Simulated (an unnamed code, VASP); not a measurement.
Na7N3: VASP beside the unnamed code

```xyz
10
Lattice="3.5527 2.0512 8.7045 -3.5527 2.0512 8.7045 0.0000 -4.1023 8.7045" Properties=species:S:1:pos:R:3 pbc="T T T"
Na    0.0000    0.0000   13.0568
Na    0.0000   -2.1292   10.0208
Na    1.8440    1.0646   10.0208
Na   -1.8440    1.0646   10.0208
Na    1.8440   -1.0646   16.0928
Na   -1.8440   -1.0646   16.0928
Na    0.0000    2.1292   16.0928
N     0.0000    0.0000   10.8098
N     0.0000    0.0000   15.3038
N     0.0000    0.0000    0.0000
```

Alike in both runs: functional PBE; k mesh 3 × 3 × 3; occupations gaussian, width 0.1 eV; collinear spin.

The unnamed code relaxed the structure, and its values are those at the end. VASP's run is a single point on that final structure, the one shown.

|  | VASP | unnamed code |
| --- | --- | --- |
| version | VASP 6.6.1 | unnamed code |
| potentials or method | VASP PAW PBE potentials, release 64 (Na_pv, N) | scalar-relativistic, plane waves, PAW |
| plane-wave cutoff (eV) | 520 | 420 |
| valence electrons in the cell | 64 | 78 |

```tsv
	VASP	unnamed code	unnamed code less VASP
gap on the k mesh at the Fermi level (eV)	none	none	-
pressure (GPa)	0.0	0.0	-0.05
rms of the force components (eV/Å)	0.013	0.012	-0.0013
net moment per atom (μB)	0.20	0.20	0.000
size of the moment on the site where the two differ most (μB)	0.61	0.77	+0.150
```

Site moments also hang on the region over which each program counts them. A gap of «none» marks a metal or a gap that the smearing closes. The functional is the same, so the differences come from potentials, cutoffs and numerics. VASP's potentials hold 64 valence electrons a cell and the unnamed code's 78, so a difference there can come from the potentials and not from the codes.

How long it took:

|  | VASP | unnamed code |
| --- | --- | --- |
| wall time | not given | 83 s |
| run on | 1 core | 4 threads |
| processor | Intel Xeon Platinum 8259CL (Skylake/Cascade Lake) | Intel Xeon at 2.7 GHz |
| launch command | `mpirun -np 1 vasp_std > vasp.out` | `dft run input.yaml --threads 4 --pin off --max-ram 8192MiB --backend cpu --events-out ev --progress --plain --runs-dir out` |

Each run was timed once on a host shared with other jobs, which can slow it. The unnamed code's time covers its whole relaxation, of 7 steps. The unnamed code was a development build. These times show the scale of the cost.
